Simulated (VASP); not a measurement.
Set up this calculation in VASP 6.6.1, as the native input.

```yaml
Task: single point
Functional: r2SCAN
Potentials_or_basis: VASP PAW PBE potentials, release 64 (Ir, Mn_pv, N)
Cutoff: 520 eV
k_mesh: 4 × 3 × 4, shifted
Occupations: methfessel-paxton, width 0.0593 eV
Spin: no spin polarisation
Dipole_correction: no
Further_INCAR_settings: ALGO = Normal; EDIFF = 1e-07
```

System: Mn3IrN.

```
Ir Mn N
1.0
     4.82949   -0.06695    1.03132
    -0.48011    5.54254   -0.94299
     0.66916   -0.04642    5.17462
Ir Mn N
2 6 2
Cartesian
  2.5137 3.6319 1.4445
  4.5044 0.0097 1.6768
  4.5905 2.2709 2.8010
  3.3234 4.0669 4.0644
  1.9495 2.1004 4.9309
  0.9364 3.8323 3.4103
  2.0614 0.3230 1.3192
  4.3940 1.7971 5.2782
  4.6469 4.9831 2.6885
  0.5862 3.9616 0.5964
```

These files were run (other wordings do the same):

POSCAR

```
Mn3IrN
1.0
    4.8294950000     -0.0669540000      1.0313240000
   -0.4801110000      5.5425440000     -0.9429900000
    0.6691610000     -0.0464240000      5.1746170000
Ir Mn N
2 6 2
Direct
    0.5461600000      0.6643160000      0.2913660000
    0.9140600000      0.0140080000      0.1444230000
    0.9327570000      0.4246220000      0.4327650000
    0.6528410000      0.7482780000      0.7916890000
    0.3091530000      0.3907480000      0.9624980000
    0.1588450000      0.6996800000      0.7549000000
    0.4075710000      0.0647460000      0.1854970000
    0.8163960000      0.3418010000      0.9195930000
    0.9852650000      0.9150760000      0.4899530000
    0.1632140000      0.7185220000      0.2136580000
```

INCAR.step1

```
SYSTEM = Mn3IrN
PREC = Accurate
ENCUT = 520
ISMEAR = -5
SIGMA = 0.0593
LREAL = .False.
LASPH = .True.
NELM = 100
LMAXMIX = 4
GGA = PE
ALGO = Normal
EDIFF = 1E-4
LWAVE = .True.
LCHARG = .False.
```

INCAR.step2

```
SYSTEM = Mn3IrN
PREC = Accurate
ENCUT = 520
EDIFF = 1E-7
ISMEAR = 1
SIGMA = 0.0593
LREAL = .False.
LASPH = .True.
NELM = 100
ALGO = Normal
ISIF = 2
LWAVE = .False.
LCHARG = .False.
LMAXMIX = 4
METAGGA = R2SCAN
LMIXTAU = .True.
LORBIT = 10
ISTART = 1
```

KPOINTS

```
Automatic mesh
0
Gamma
  4 3 4
  0 0.5 0.5
```

Potentials or basis: VASP PAW PBE potentials, release 64 (Ir, Mn_pv, N).

The run is started by

```console
$ cat potpaw_PBE.64/Ir/POTCAR potpaw_PBE.64/Mn_pv/POTCAR potpaw_PBE.64/N/POTCAR > POTCAR
$ cp INCAR.step1 INCAR
$ mpirun -np 1 vasp_std > vasp.out
$ cp INCAR.step2 INCAR
$ mpirun -np 1 vasp_std > vasp.out
```

Results of the run:

- Pressure: -22.3 GPa
- Largest force: 2.010 eV/Å
- Band gap on the k mesh: zero (bands 53 and 54 overlap by 0.16 eV)
- Valence electrons inside the program's atomic spheres: Ir 8.30, 8.44; Mn 11.65, 11.74, 11.73, 11.70 (each value once); N 3.50, 3.56

Caveat: the k points lie up to 0.38 Å⁻¹ apart; the PAW data sets were made with another functional, which shifts forces and pressure a little; spin-orbit coupling is left out, which moves the levels of the heavy elements; the run has no spin polarisation.

Run time: 22 min on 1 thread of Intel(R) Xeon(R) Platinum 8259CL CPU @ 2.50GHz (Skylake/Cascade Lake), with other jobs on the host, peak memory 0.37 GiB.
